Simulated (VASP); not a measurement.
# Te2Mo in VASP: single point with PBE

Aim: the single point of Te2Mo with PBE.

Everything below comes from runs of VASP 6.6.1. Logs are shortened: lines on timing, memory, paths and dates and some standing lists are left out, and cuts for length are marked.

## 1. The cell of the first run

The cell holds a slab with vacuum, 3 atoms: a = 3.561 Å, b = 3.561 Å, c = 31.534 Å, α = 90.00°, β = 90.00°, γ = 120.00°.

## 2. Single point, PBE, non-collinear spin, zero start, spin-orbit coupling

Input file INCAR:

```
SYSTEM = Te2Mo
  PREC = Accurate
  ENCUT = 520
  EDIFF = 1E-6
  ISMEAR = -1
  SIGMA = 0.02
  LREAL = .FALSE.
  LASPH = .TRUE.
  NELM = 150
  ALGO = Normal
  ISIF = 2
  LWAVE = .FALSE.
  LCHARG = .FALSE.
  MAGMOM = 0 0 0 0 0 0 0 0 0
  LORBIT = 11
  LSORBIT = .TRUE.
  GGA_COMPAT = .FALSE.
  LORBMOM = .TRUE.
  LMAXMIX = 4
  LDIPOL = .TRUE.
  IDIPOL = 3
  DIPOL = 0.5 0.5 0.285
  GGA = PE
  NBANDS = 39
```

Input file KPOINTS:

```
regular mesh
0
G
  12 12 1
  0 0 0
```

Input file POSCAR:

```
Te2Mo
1.0
    3.5613611594      0.0000000000      0.0000000000
   -1.7806805797      3.0842292361      0.0000000000
    0.0000000000      0.0000000000     31.5341825584
Mo Te
1 2
Direct
    0.3333333333      0.6666666667      0.2854045759
    0.6666666667      0.3333333333      0.3421377291
    0.6666666667      0.3333333333      0.2286714228
```

Potentials or basis: VASP PAW PBE potentials, release 64 (Mo_sv, Te).

Command:

```bash
$ cat potpaw_PBE.64/Mo_sv/POTCAR potpaw_PBE.64/Te/POTCAR > POTCAR
$ mpirun -np 1 vasp_ncl > vasp.out
```

OUTCAR:

```text
SYSTEM = Te2Mo
   PREC = Accurate
   ENCUT = 520
   EDIFF = 1E-6
   ISMEAR = -1
   LREAL = .FALSE.
   LASPH = .TRUE.
   NELM = 150
   ISIF = 2
   LORBIT = 11
   LSORBIT = .TRUE.
   GGA = PE

 ion  position               nearest neighbor table
   1  0.333  0.667  0.285-   3 2.73   3 2.73   3 2.73   2 2.73   2 2.73   2 2.73
   2  0.667  0.333  0.342-   1 2.73   1 2.73   1 2.73   3 3.58
   3  0.667  0.333  0.229-   1 2.73   1 2.73   1 2.73   2 3.58

  LATTYP: Found a hexagonal cell.
 ALAT       =     3.5613611594
 C/A-ratio  =     8.8545309355

  Lattice vectors:

 A1 = (   3.5613611594,   0.0000000000,   0.0000000000)
 A2 = (  -1.7806805797,   3.0842292361,   0.0000000000)
 A3 = (   0.0000000000,   0.0000000000,  31.5341825584)

Analysis of symmetry for initial positions (statically):
=====================================================================
 Subroutine PRICEL returns:
 Original cell was already a primitive cell.

 Routine SETGRP: Setting up the symmetry group for a
 hexagonal supercell.

 Subroutine GETGRP returns: Found 12 space group operations
 (whereof  6 operations were pure point group operations)
 out of a pool of 24 trial point group operations.

The static configuration has the point symmetry C_3v.
 The point group associated with its full space group is D_3h.

Analysis of symmetry for dynamics (positions and initial velocities):
=====================================================================
 Subroutine PRICEL returns:
 Original cell was already a primitive cell.

 Routine SETGRP: Setting up the symmetry group for a
 hexagonal supercell.

 Subroutine GETGRP returns: Found 12 space group operations
 (whereof  6 operations were pure point group operations)
 out of a pool of 24 trial point group operations.

The dynamic configuration has the point symmetry C_3v.
 The point group associated with its full space group is D_3h.

Analysis of structural, dynamic, and magnetic symmetry:
=====================================================================
 Subroutine PRICEL returns:
 Original cell was already a primitive cell.

 Routine SETGRP: Setting up the symmetry group for a
 hexagonal supercell.

 Subroutine GETGRP returns: Found 12 space group operations
 (whereof  6 operations were pure point group operations)
 out of a pool of 24 trial point group operations.

The overall configuration has the point symmetry C_3v.
 The point group associated with its full space group is D_3h.

 Subroutine INISYM returns: Found 12 space group operations
 (whereof  6 operations are pure point group operations),
 and found     1 'primitive' translations

----------------------------------------------------------------------------------------

                                     Primitive cell
[... 1171 lines left out ...]
    total drift:                                0.000000     -0.000000      0.000084

  FREE ENERGIE OF THE ION-ELECTRON SYSTEM (eV)
  ---------------------------------------------------
  free  energy   TOTEN  =       -18.3201712457 eV

  energy  without entropy=      -18.3201712457  energy(sigma->0) =      -18.32017125

 vacuum level on the upper side and lower side of the slab         2.788         2.788

 orbital moment (x)

 # of ion     p       d       tot
 ----------------------------------------
  1         0.000  -0.000  -0.000
  2        -0.000  -0.000  -0.000
  3         0.000   0.000   0.000
 ----------------------------------------
            0.000   0.000   0.000

 orbital moment (y)

 # of ion     p       d       tot
 ----------------------------------------
  1         0.000   0.000   0.000
  2        -0.000   0.000  -0.000
  3         0.000  -0.000   0.000
 ----------------------------------------
            0.000   0.000   0.000

 orbital moment (z)

 # of ion     p       d       tot
 ----------------------------------------
  1         0.000   0.000   0.000
  2         0.000   0.000   0.000
  3         0.000   0.000   0.000
 ----------------------------------------
            0.000   0.000   0.000

 Spin-Orbit-Coupling matrix elements

 Ion:    1  E_soc:     -0.2048747
 l=   1
     0.0000000    -0.0304421    -0.0303394
    -0.0304421     0.0000000    -0.0304421
    -0.0303394    -0.0304421     0.0000000
 l=   2
     0.0000000    -0.0005344     0.0000000    -0.0005344    -0.0041073
    -0.0005344     0.0000000    -0.0022001    -0.0005686    -0.0005344
     0.0000000    -0.0022001     0.0000000    -0.0022001     0.0000000
    -0.0005344    -0.0005686    -0.0022001     0.0000000    -0.0005344
    -0.0041073    -0.0005344     0.0000000    -0.0005344     0.0000000
 l=   3
     0.0000000     0.0000000     0.0000000     0.0000000     0.0000000     0.0000000     0.0000000
     0.0000000     0.0000000     0.0000000     0.0000000     0.0000000     0.0000000     0.0000000
     0.0000000     0.0000000     0.0000000     0.0000000     0.0000000     0.0000000     0.0000000
     0.0000000     0.0000000     0.0000000     0.0000000     0.0000000     0.0000000     0.0000000
[... 29 lines left out ...]
 l=   2
     0.0000000    -0.0000249     0.0000000    -0.0000249    -0.0001477
    -0.0000249     0.0000000    -0.0000864     0.0000299    -0.0000249
     0.0000000    -0.0000864     0.0000000    -0.0000864     0.0000000
    -0.0000249     0.0000299    -0.0000864     0.0000000    -0.0000249
    -0.0001477    -0.0000249     0.0000000    -0.0000249     0.0000000
 l=   3
     0.0000000     0.0000000     0.0000000     0.0000000     0.0000000     0.0000000     0.0000000
     0.0000000     0.0000000     0.0000000     0.0000000     0.0000000     0.0000000     0.0000000
     0.0000000     0.0000000     0.0000000     0.0000000     0.0000000     0.0000000     0.0000000
     0.0000000     0.0000000     0.0000000     0.0000000     0.0000000     0.0000000     0.0000000
     0.0000000     0.0000000     0.0000000     0.0000000     0.0000000     0.0000000     0.0000000
     0.0000000     0.0000000     0.0000000     0.0000000     0.0000000     0.0000000     0.0000000
     0.0000000     0.0000000     0.0000000     0.0000000     0.0000000     0.0000000     0.0000000

 total charge

# of ion       s       p       d       tot
------------------------------------------
    1        2.252   6.145   3.974  12.371
    2        1.383   1.980   0.059   3.423
    3        1.383   1.980   0.059   3.423
--------------------------------------------------
tot          5.018  10.105   4.092  19.216

 magnetization (x)

# of ion       s       p       d       tot
------------------------------------------
    1        0.000   0.000  -0.000  -0.000
    2        0.000   0.000  -0.000  -0.000
    3       -0.000  -0.000   0.000  -0.000
--------------------------------------------------
tot         -0.000  -0.000  -0.000  -0.000

 magnetization (y)

# of ion       s       p       d       tot
------------------------------------------
    1        0.000  -0.000   0.000  -0.000
    2        0.000   0.000   0.000   0.000
    3        0.000   0.000   0.000   0.000
--------------------------------------------------
tot          0.000  -0.000   0.000  -0.000

 magnetization (z)

# of ion       s       p       d       tot
------------------------------------------
    1        0.000   0.000   0.000   0.000
    2       -0.000   0.000  -0.000   0.000
    3       -0.000   0.000  -0.000   0.000
--------------------------------------------------
tot         -0.000   0.000  -0.000   0.000
```

OSZICAR:

```text
N       E                     dE             d eps       ncg     rms          rms(c)
DAV:   1     0.203313714938E+03    0.20331E+03   -0.10915E+04  2930   0.959E+02
DAV:   2     0.765892471854E+00   -0.20255E+03   -0.19494E+03  3394   0.219E+02
DAV:   3    -0.183281776712E+02   -0.19094E+02   -0.18747E+02  3244   0.618E+01
[... 17 lines left out ...]
DAV:  21    -0.183201597167E+02   -0.93673E-05   -0.12067E-07  2153   0.151E-03    0.874E-04
DAV:  22    -0.183201671411E+02   -0.74244E-05   -0.15443E-07  2026   0.151E-03    0.888E-04
DAV:  23    -0.183201683891E+02   -0.12480E-05   -0.65009E-09  1819   0.470E-04    0.430E-04
DAV:  24    -0.183201707788E+02   -0.23897E-05   -0.37379E-08  1811   0.535E-04    0.128E-04
DAV:  25    -0.183201712457E+02   -0.46696E-06   -0.15593E-09  1804   0.249E-04
   1 F= -.18320171E+02 E0= -.18320171E+02  d E =-.329199E-11  mag=    -0.0000    -0.0000    -0.0000
```

stdout:

```text
POSCAR found type information on POSCAR MoTe
 POSCAR found :  2 types and       3 ions
 scaLAPACK will be used
 LDA part: xc-table for (Slater+PW92), standard interpolation
 POSCAR, INCAR and KPOINTS ok, starting setup
 FFT: planning ... GRIDC
 FFT: planning ... GRID_SOFT
 FFT: planning ... GRID
 WAVECAR not read
 entering main loop
```

It took 45 min on 1 thread of Oxide Virtual Turin-like, shared host; peak memory 1.4 GiB.

What came out:

- Free energy: -18.3202 eV
- Largest force: 0.254 eV/Å
- Net moment: 0.00 μB per cell
- Valence electrons inside the program's atomic spheres: Mo 12.37; Te 3.42

Forces in eV/Å, atoms in the order of the input:
```
Mo   0.000  0.000  0.000
Te   0.000  0.000  0.254
Te   0.000  0.000 -0.254
```

Moments on the atoms (μB; x, y, z):
```
Mo  0.00 0.00 0.00
Te  0.00 0.00 0.00
Te  0.00 0.00 0.00
```
